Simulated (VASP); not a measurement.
# CdSe (F-43m) in VASP: single point with PBE

Aim: the single point of CdSe with PBE.

All numbers are computed with VASP 6.6.1; they aren't measurements. Logs are shortened: lines on timing, memory, paths and dates and some standing lists are left out, and cuts for length are marked.

### Step 1. The cell of the first run

Symmetry: F-43m, No. 216, cubic system. Conventional cell: a = 6.136 Å, b = 6.136 Å, c = 6.136 Å, α = 90.00°, β = 90.00°, γ = 90.00°. Cd (site symmetry -43m) has 4 Se at 2.66 Å within 3.5 Å. Se (site symmetry -43m) has 4 Cd at 2.66 Å within 3.5 Å.

### Step 2. Single point, PBE

The input, INCAR:

```
PREC     = Accurate       # precision mode
ENCUT    = 500            # plane-wave cutoff, eV
EDIFF    = 1E-6           # SCF threshold, eV
ISMEAR   = 0              # smearing method
SIGMA    = 0.01           # smearing width, eV
LREAL    = False          # projectors in reciprocal space
LASPH    = True           # aspherical terms in the spheres
NELM     = 120            # most SCF steps
ALGO     = Normal         # electronic algorithm
ISIF     = 2              # what is computed and relaxed
LWAVE    = False          # write WAVECAR
LCHARG   = False          # write CHGCAR
GGA      = PE             # functional
NBANDS   = 16             # bands
GGA_COMPAT= False
```

The input, KPOINTS:

```
regular mesh
0
Gamma
  8 8 8
```

The input, POSCAR:

```
CdSe
1.0
    0.0000000000      3.0677809654      3.0677809654
    3.0677809654      0.0000000000      3.0677809654
    3.0677809654      3.0677809654      0.0000000000
Cd Se
1 1
Direct
    0.0000000000      0.0000000000      0.0000000000
    0.2500000000      0.2500000000      0.2500000000
```

Potentials or basis: VASP PAW PBE potentials, release 64 (Cd, Se).

Command:

```bash
> cat potpaw_PBE.64/Cd/POTCAR potpaw_PBE.64/Se/POTCAR > POTCAR
> mpirun -np 1 vasp_std > vasp.out
```

OUTCAR:

```text
PREC = Accurate
   ENCUT = 500
   EDIFF = 1E-6
   ISMEAR = 0
   LREAL = False
   LASPH = True
   NELM = 120
   ISIF = 2
   GGA = PE

 ion  position               nearest neighbor table
   1  0.000  0.000  0.000-   2 2.66   2 2.66   2 2.66   2 2.66
   2  0.250  0.250  0.250-   1 2.66   1 2.66   1 2.66   1 2.66

  LATTYP: Found a face centered cubic cell.
 ALAT       =     6.1355619308

  Lattice vectors:

 A1 = (   0.0000000000,   3.0677809654,   3.0677809654)
 A2 = (   3.0677809654,   0.0000000000,   3.0677809654)
 A3 = (   3.0677809654,   3.0677809654,   0.0000000000)

Analysis of symmetry for initial positions (statically):
=====================================================================
 Subroutine PRICEL returns:
 Original cell was already a primitive cell.

 Routine SETGRP: Setting up the symmetry group for a
 face centered cubic supercell.

 Subroutine GETGRP returns: Found 24 space group operations
 (whereof 24 operations were pure point group operations)
 out of a pool of 48 trial point group operations.

The static configuration has the point symmetry T_d .

Analysis of symmetry for dynamics (positions and initial velocities):
=====================================================================
 Subroutine PRICEL returns:
 Original cell was already a primitive cell.

 Routine SETGRP: Setting up the symmetry group for a
 face centered cubic supercell.

 Subroutine GETGRP returns: Found 24 space group operations
 (whereof 24 operations were pure point group operations)
 out of a pool of 48 trial point group operations.

The dynamic configuration has the point symmetry T_d .

 Subroutine INISYM returns: Found 24 space group operations
 (whereof 24 operations are pure point group operations),
 and found     1 'primitive' translations

----------------------------------------------------------------------------------------

                                     Primitive cell

  volume of cell :      57.7435

  direct lattice vectors                    reciprocal lattice vectors
     0.000000000  3.067780965  3.067780965    -0.162984257  0.162984257  0.162984257
     3.067780965  0.000000000  3.067780965     0.162984257 -0.162984257  0.162984257
     3.067780965  3.067780965  0.000000000     0.162984257  0.162984257 -0.162984257

  length of vectors
     4.338497448  4.338497448  4.338497448     0.282297013  0.282297013  0.282297013

  position of ions in fractional coordinates (direct lattice)
     0.000000000  0.000000000  0.000000000
     0.250000000  0.250000000  0.250000000

  ion indices of the primitive-cell ions
   primitive index   ion index
                 1           1
                 2           2

----------------------------------------------------------------------------------------

 KPOINTS: regular mesh

Automatic generation of k-mesh.
 Grid dimensions read from file:
 generate k-points for:    8    8    8

 Generating k-lattice:

  Cartesian coordinates                     Fractional coordinates (reciprocal lattice)
    -0.020373032  0.020373032  0.020373032     0.125000000  0.000000000  0.000000000
     0.020373032 -0.020373032  0.020373032     0.000000000  0.125000000  0.000000000
     0.020373032  0.020373032 -0.020373032     0.000000000  0.000000000  0.125000000

  Length of vectors
     0.035287127  0.035287127  0.035287127

  Shift w.r.t. Gamma in fractional coordinates (k-lattice)
     0.000000000  0.000000000  0.000000000

 Subroutine IBZKPT returns following result:
 ===========================================

 Found     29 irreducible k-points:

 Following reciprocal coordinates:
            Coordinates               Weight
  0.000000  0.000000  0.000000      1.000000
  0.125000  0.000000  0.000000      8.000000
  0.250000  0.000000  0.000000      8.000000
  0.375000  0.000000  0.000000      8.000000
  0.500000  0.000000  0.000000      4.000000
  0.125000  0.125000  0.000000      6.000000
[... 16 lines left out ...]
  0.500000  0.250000  0.125000     48.000000
 -0.375000  0.250000  0.125000     24.000000
 [... further k-points ...]
   k-points           NKPTS =     29   k-points in BZ     NKDIM =     29   number of bands    NBANDS=     16
   number of dos      NEDOS =    301   number of ions     NIONS =      2
   total plane-waves  NPLWV =  32768
   dimension x,y,z NGX =    32 NGY =   32 NGZ =   32
   dimension x,y,z NGXF=    64 NGYF=   64 NGZF=   64
   ions per type =               1   1
   NGX,Y,Z   is equivalent  to a cutoff of  12.26, 12.26, 12.26 a.u.
   NGXF,Y,Z  is equivalent  to a cutoff of  24.52, 24.52, 24.52 a.u.
 SYSTEM =  unknown system
   PREC   = accura    normal or accurate (medium, high low for compatibility)
   ISTART =      0    job   : 0-new  1-cont  2-samecut
   ICHARG =      2    charge: 1-file 2-atom 10-const
   ISPIN  =      1    spin polarized calculation?
   LNONCOLLINEAR =      F non collinear calculations
   LSORBIT =      F    spin-orbit coupling
   LASPH  =      T    aspherical Exc in radial PAW
   ENCUT  =  500.0 eV  36.75 Ry    6.06 a.u.   7.91  7.91  7.91*2*pi/ulx,y,z
   NELM   =    120;   NELMIN=  2; NELMDL= -5     # of ELM steps
   EDIFF  = 0.1E-05   stopping-criterion for ELM
   LREAL  =      F    real-space projection
   EDIFFG = 0.1E-04   stopping-criterion for IOM
   NSW    =      0    number of steps for IOM
   IBRION =     -1    ionic relax: 0-MD 1-quasi-New 2-CG
   NFREE  =      0    steps in history (QN), initial steepest desc. (CG)
   ISIF   =      2    stress and relaxation
   ISYM   =      2    0-nonsym 1-usesym 2-fastsym
   POTIM  = 0.5000    time-step for ionic-motion
   TEBEG  =    0.0;   TEEND  =   0.0 temperature during run
   PSTRESS=    0.0 pullay stress
   NELECT =      18.0000    total number of electrons
   NUPDOWN=      -1.0000    fix difference up-down
   EMIN   =  10.00;   EMAX   =-10.00  energy-range for DOS
   EFERMI =   0.00;   METHOD = LEGACY
   ISMEAR =     0;   SIGMA  =   0.01  broadening in eV -4-tet -1-fermi 0-gaus
   EFERMI_NEDOS =   21; number of points for ismear=-14 and -15
   IALGO  =     38    algorithm
   IMIX   =      4    mixing-type and parameters
     AMIX     =   0.40;   BMIX     =  1.00
     AMIX_MAG =   1.60;   BMIX_MAG =  1.00
  volume/ion in A,a.u.               =      28.87       194.84
  Fermi-wavevector in a.u.,A,eV,Ry     =   1.110021  2.097636 16.764382  1.232147
  Thomas-Fermi vector in A             =   2.246568
   LORBIT       =      0    0 simple, 1 ext, 2 COOP (PROOUT), +10 PAW based schemes
   GGA     = PE    functional components
   LHFCALC =     F    Hartree Fock is set to
   AEXX    =    0.0000 exact exchange contribution
   IVDW    =     0    specifies the selected vdW correction
   LEPSILON=     F    determine dielectric tensor
   LRPA    =     F    only Hartree local field effects (RPA)
 non-spin polarized calculation
 Gauss-broadening in eV      SIGMA  =   0.01
  energy-cutoff  :      500.00
  volume of cell :       57.74
 maximum number of plane-waves:      1480
   NGX = 15   NGY = 15   NGZ = 15

 number of electron      18.0000008 magnetization

 Free energy of the ion-electron system (eV)
  ---------------------------------------------------
  ext. energy  EPLUGINS =         0.00000000
  ---------------------------------------------------
  free energy    TOTEN  =        -5.48900293 eV

  energy without entropy =       -5.48900293  energy(sigma->0) =       -5.48900293

 E-fermi :   0.8492     XC(G=0):  -8.7675

 val. band max:        0.7375167437   @ k =   0.0000   0.0000   0.0000
 cond. band min:       1.2919888735   @ k =   0.0000   0.0000   0.0000
 fundamental gap:      0.5544721298
 Fermi energy:         0.8492235282

 k-point     1 :       0.0000    0.0000    0.0000
  band No.  band energies     occupation
      1     -11.7126      2.00000
      2      -7.1122      2.00000
      3      -7.1122      2.00000
      4      -7.1122      2.00000
      5      -6.7653      2.00000
      6      -6.7653      2.00000
[... 8 lines left out ...]
     15      11.7777      0.00000
     16      11.7777      0.00000

 k-point     2 :       0.1250    0.0000    0.0000
  band No.  band energies     occupation
      1     -11.6622      2.00000
      2      -7.0962      2.00000
      3      -7.0962      2.00000
      4      -7.0656      2.00000
      5      -6.7661      2.00000
      6      -6.7661      2.00000
[... 8 lines left out ...]
     15      11.0296      0.00000
     16      11.1410      0.00000

 k-point     3 :       0.2500    0.0000    0.0000
  band No.  band energies     occupation
      1     -11.5390      2.00000
      2      -7.0613      2.00000
      3      -7.0613      2.00000
      4      -6.9098      2.00000
      5      -6.7632      2.00000
      6      -6.7632      2.00000
[... 8 lines left out ...]
     15      10.7864      0.00000
     16      10.8296      0.00000

 k-point     4 :       0.3750    0.0000    0.0000
  band No.  band energies     occupation
      1     -11.4145      2.00000
      2      -7.0335      2.00000
      3      -7.0335      2.00000
      4      -6.7514      2.00000
      5      -6.7514      2.00000
      6      -6.6527      2.00000
[... 8 lines left out ...]
     15      11.6426      0.00000
     16      11.6426      0.00000
[... 324 lines left out ...]
 k-point    22 :       0.3750    0.2500    0.1250
  band No.  band energies     occupation
      1     -11.4479      2.00000
      2      -7.0225      2.00000
      3      -7.0045      2.00000
      4      -6.8622      2.00000
      5      -6.7560      2.00000
      6      -6.7205      2.00000
[... 8 lines left out ...]
     15      12.2003      0.00000
     16      13.3505      0.00000

 k-point    23 :       0.5000    0.2500    0.1250
  band No.  band energies     occupation
      1     -11.3491      2.00000
      2      -6.9957      2.00000
      3      -6.9795      2.00000
      4      -6.8059      2.00000
      5      -6.7447      2.00000
      6      -6.5391      2.00000
[... 8 lines left out ...]
     15      12.5273      0.00000
     16      13.2809      0.00000

 k-point    24 :      -0.3750    0.2500    0.1250
  band No.  band energies     occupation
      1     -11.3083      2.00000
      2      -6.9908      2.00000
      3      -6.9682      2.00000
      4      -6.7827      2.00000
      5      -6.7499      2.00000
      6      -6.4087      2.00000
[... 8 lines left out ...]
     15      12.3431      0.00000
     16      13.2822      0.00000

 [... further k-points ...]

------------------------ aborting loop because EDIFF is reached ----------------------------------------

  FORCE on cell =-STRESS in cart. coord.  units (eV):
  Direction    XX          YY          ZZ          XY          YZ          ZX
  --------------------------------------------------------------------------------------
  -------------------------------------------------------------------------------------
  Total        0.6110420      0.6110420      0.6110420     -0.0000000      0.0000000      0.0000000
  in kB       16.9542506     16.9542506     16.9542506     -0.0000000      0.0000000      0.0000000
  external PRESSURE =      16.9542506 kB  Pullay stress =       0.0000000 kB

 VOLUME and BASIS-vectors are now :
 -----------------------------------------------------------------------------
  energy-cutoff  :      500.00
  volume of cell :       57.74
      direct lattice vectors                 reciprocal lattice vectors
     0.000000000  3.067780965  3.067780965    -0.162984257  0.162984257  0.162984257
     3.067780965  0.000000000  3.067780965     0.162984257 -0.162984257  0.162984257
     3.067780965  3.067780965  0.000000000     0.162984257  0.162984257 -0.162984257

 POSITION                                       TOTAL-FORCE (eV/Angst)
 -----------------------------------------------------------------------------------
      0.00000      0.00000      0.00000        -0.000000     -0.000000     -0.000000
      1.53389      1.53389      1.53389         0.000000      0.000000      0.000000
 -----------------------------------------------------------------------------------
    total drift:                                0.000000      0.000000      0.000000

  FREE ENERGIE OF THE ION-ELECTRON SYSTEM (eV)
  ---------------------------------------------------
  free  energy   TOTEN  =        -5.4890029267 eV

  energy  without entropy=       -5.4890029267  energy(sigma->0) =       -5.48900293
```

Run time: 15 s. Hardware: 1 thread of Intel Xeon 8481C, shared host; peak memory 0.18 GiB.

Results:

* Free energy: -5.4890 eV
* Pressure: 1.7 GPa
* Band gap on the k mesh: 0.55 eV

Caveat: the structure was generated, so it needn't be the stable form of CdSe; semilocal functionals underestimate gaps, and a narrow one can read as zero.
